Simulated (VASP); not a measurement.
**InSe: single point with PBE**

InSe:

```
CELL_PARAMETERS angstrom
5.82639 -2.05465 0.00000
5.82639 2.05465 0.00000
-1.72323 0.00000 4.77135
ATOMIC_POSITIONS crystal
In 0.88820 0.88820 0.04684
In 0.11180 0.11180 0.95316
Se 0.66093 0.66093 0.66896
Se 0.33907 0.33907 0.33104
```

```yaml
Program: VASP 6.6.1
Task: single point
Functional: PBE
Potentials_or_basis: VASP PAW PBE potentials, release 64 (In_d, Se)
Cutoff: 520 eV
k_mesh: 7 × 7 × 6
Occupations: fermi-dirac, width 0.05 eV
Spin: no spin polarisation
```

The pressure is 1.6 GPa. The largest force is 0.252 eV/Å. The band gap on the k mesh is 1.14 eV (least direct gap 1.22 eV).

Forces in eV/Å, atoms in the order of the input:
```
In   0.071  0.000 -0.031
In  -0.071  0.000  0.031
Se   0.018  0.000 -0.252
Se  -0.018  0.000  0.252
```

Stress tensor (GPa, compression positive):
```
1.50 0.00 0.05
0.00 1.63 0.00
0.05 0.00 1.56
```

Levels at points of the mesh, in eV from the valence-band top:
```
           k point  band 16  band 17  band 18  band 19  band 20  band 21  band 22  band 23
(0.00, 0.00, 0.00)    -2.21    -1.96    -1.33    -1.13     2.70     3.01     3.67     4.86
(0.00, 0.00, 0.50)    -1.76    -1.42    -1.05    -0.37     1.14     2.12     3.60     3.93
```

It took 10 min on 1 thread of AMD EPYC 7571 (shared host), peak memory 0.41 GiB.

Caveat: spin-orbit coupling is left out, which moves the levels of the heavy elements. A k mesh can miss the band edges.
